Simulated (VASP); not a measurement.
## Mn: single point with BLYP

Mn:

```
Mn
1.0
    -2.72815    2.72738    1.16778
     2.72738   -2.72815    1.16778
     1.56854    1.56854   -1.16919
Mn
2
Direct
  0.00000 0.00000 0.00000
  0.75000 0.25000 0.50000
```

- Program: VASP 6.6.1
- Task: single point
- Functional: BLYP
- Potentials or basis: VASP PAW PBE potentials, release 64 (Mn_pv)
- Cutoff: 520 eV
- k mesh: 17 × 17 × 15
- Occupations: fermi-dirac, width 0.05 eV
- Spin: collinear spin, ferromagnetic start
- Starting moments: [0.63, 0.63] μB
- Dipole correction: no
- Further INCAR settings: ALGO = Normal; EDIFF = 1e-06; NBANDS = 24

```yaml
Pressure: 38.4 GPa
Largest_force: 0.007 eV/Å
Band_gap_on_the_k_mesh: zero (filled and empty bands overlap)
Net_moment: 0.00 μB per cell
Valence_electrons_inside_the_program's_atomic_spheres: Mn 12.20
```

Forces on the atoms (eV/Å):
```
Mn   0.005 -0.005  0.000
Mn  -0.005  0.005  0.000
```

Stress tensor (GPa, compression positive):
```
39.16 -2.89  0.08
-2.89 39.16  0.08
 0.08  0.08 37.02
```

Levels at points of the mesh, in eV from the Fermi level:
Spin up:
```csv
k point,band 9,band 10,band 11,band 12,band 13,band 14,band 15,band 16,band 17,band 18
"(0.00, 0.00, 0.00)",-2.20,-2.16,-1.22,-0.54,-0.53,-0.53,0.57,0.63,1.14,1.88
```
Spin down:
| k point | band 9 | band 10 | band 11 | band 12 | band 13 | band 14 | band 15 | band 16 | band 17 | band 18 |
| --- | --- | --- | --- | --- | --- | --- | --- | --- | --- | --- |
| (0.00, 0.00, 0.00) | -2.20 | -2.16 | -1.22 | -0.54 | -0.53 | -0.53 | 0.57 | 0.63 | 1.14 | 1.89 |

Run time: 14 min on 4 MPI ranks on Oxide Virtual Turin-like Processor (shared host), peak memory 0.73 GiB a rank.

Caveat: the cell stands under pressure; the moments typed at the start vanished in this run; the PAW data sets were made with another functional, which shifts forces and pressure a little.
